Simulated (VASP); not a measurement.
A run of VASP 6.6.1:

The input INCAR:

```
SYSTEM = Ti6C
PREC     = Accurate       ! precision mode
ENCUT    = 520            ! plane-wave cutoff, eV
EDIFF    = 1E-7           ! SCF threshold, eV
ISMEAR   = 0              ! smearing method
SIGMA    = 0.1            ! smearing width, eV
LREAL    = .FALSE.        ! projectors in reciprocal space
LASPH    = .TRUE.         ! aspherical terms in the spheres
NELM     = 60             ! most SCF steps
ALGO     = Normal         ! electronic algorithm
ISIF     = 2              ! what is computed and relaxed
LWAVE    = .FALSE.        ! write WAVECAR
LCHARG   = .FALSE.        ! write CHGCAR
LDIPOL   = .TRUE.       
IDIPOL   = 3            
DIPOL    = 0.5 0.5 0.356
GGA      = PE             ! functional
NBANDS   = 47             ! bands
```

Contents of KPOINTS:

```
regular mesh
0
G
  9 6 1
  0 0 0
```

The input POSCAR:

```
Ti6C
1.0
    2.8319727860      0.0000000000      0.0000000000
    0.0000000000      4.5793473380      0.0000000000
    0.0000000000      0.0000000000     22.0506909065
Ti C
6 1
Direct
    0.5000000000      0.0000000000      0.1814002118
    0.0000000000      0.5000000000      0.2413504290
    0.5000000000      0.0000000000      0.3013006462
    0.5000000000      0.5000000000      0.3625816208
    0.0000000000      0.0000000000      0.4208167734
    0.5000000000      0.5000000000      0.4784743912
    0.8333333333      1.0000000000      0.5029177881
```

Potentials or basis: VASP PAW PBE potentials, release 64 (Ti_sv, C).

The run is started by

```bash
$ cat potpaw_PBE.64/Ti_sv/POTCAR potpaw_PBE.64/C/POTCAR > POTCAR
$ mpirun -np 1 vasp_std > vasp.out
```

Hardware: 1 thread of Intel(R) Xeon(R) 6975P-C (Granite Rapids), on a shared host.

Task: Estimate the wall time of this run.

Result: Wall time 6.1 min on 1 thread of Intel(R) Xeon(R) 6975P-C (Granite Rapids), on a shared host, peak memory 0.46 GiB. Counts: scf iterations 34, k points 20.
